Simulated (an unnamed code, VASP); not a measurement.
**Re in VASP and in the unnamed code**

Contents of INCAR:

```
SYSTEM = Re
ALGO = Normal
EDIFF = 1E-7
EDIFFG = -0.04
ENCUT = 560
GGA = PE
GGA_COMPAT = .FALSE.
IBRION = 2
ISIF = 3
ISMEAR = 0
LASPH = .TRUE.
LCHARG = .FALSE.
LREAL = .FALSE.
LWAVE = .FALSE.
NELM = 120
NELMIN = 4
NSW = 90
PREC = Accurate
SIGMA = 0.1
```

Contents of KPOINTS:

```
k-points
0
G
  6 6 4
  0 0 0
```

File POSCAR:

```
Re
1.0
    2.5932858359     -1.7139635538      0.0000000000
    2.5932858359      1.7139635538      0.0000000000
    0.0000000000      0.0000000000      6.9916844866
Re
4
Direct
    0.8500000000      0.1500000000      0.1170000000
    0.6500000000      0.3500000000      0.6170000000
    0.1500000000      0.8500000000      0.8830000000
    0.3500000000      0.6500000000      0.3830000000
```

Input for the unnamed code:

```yaml
crystal:
  lattice:
    - [2.5932858359, -1.7139635538, 0.0]
    - [2.5932858359, 1.7139635538, 0.0]
    - [0.0, 0.0, 6.9916844866]
  atoms:
    - { symbol: Re, position: [0.85, 0.15, 0.117] }
    - { symbol: Re, position: [0.65, 0.35, 0.617] }
    - { symbol: Re, position: [0.15, 0.85, 0.883] }
    - { symbol: Re, position: [0.35, 0.65, 0.383] }
basis:
  ecutwfc: 420
kpoints:
  mp_grid: { grid: [6, 6, 4] }
hamiltonian:
  xc: pbe
scf:
  occupations: { method: gaussian, width: 0.1 }
  lower_state_search: "off"
output:
  forces: true
  stress: true
  eigenvalues: true
relax:
  adjacent_minimum: "off"
  f_tol: 0.04
  max_steps: 70
  cell: { stress_tol: 0.4 }
```

Alike in both runs: task relaxation of cell and atoms; functional PBE; k mesh 6 × 6 × 4; occupations gaussian, width 0.1 eV; no spin polarisation.

|  | VASP | unnamed code |
| --- | --- | --- |
| version | VASP 6.6.1 | unnamed code |
| potentials or method | VASP PAW PBE potentials, release 64 (Re_sv_GW) | scalar-relativistic, plane waves, PAW |
| plane-wave cutoff (eV) | 560 | 420 |
| valence electrons in the cell | 60 | 60 |

The unnamed code gave:

- gap on the k mesh at the Fermi level, each at its own relaxed structure (eV): none
- relaxed volume (Å³/atom): 14.99
- relaxed length of the cell vector where the two differ most in proportion (Å): 7.850

Q: Estimate VASP's values.

A: gap on the k mesh at the Fermi level, each at its own relaxed structure (eV): none; relaxed volume (Å³/atom): 14.94; relaxed length of the cell vector where the two differ most in proportion (Å): 7.829.

A gap of «none» marks a metal or a gap that the smearing closes.

The k mesh is coarse, so the values compare programs but aren't converged. Neither program's run includes spin-orbit coupling.
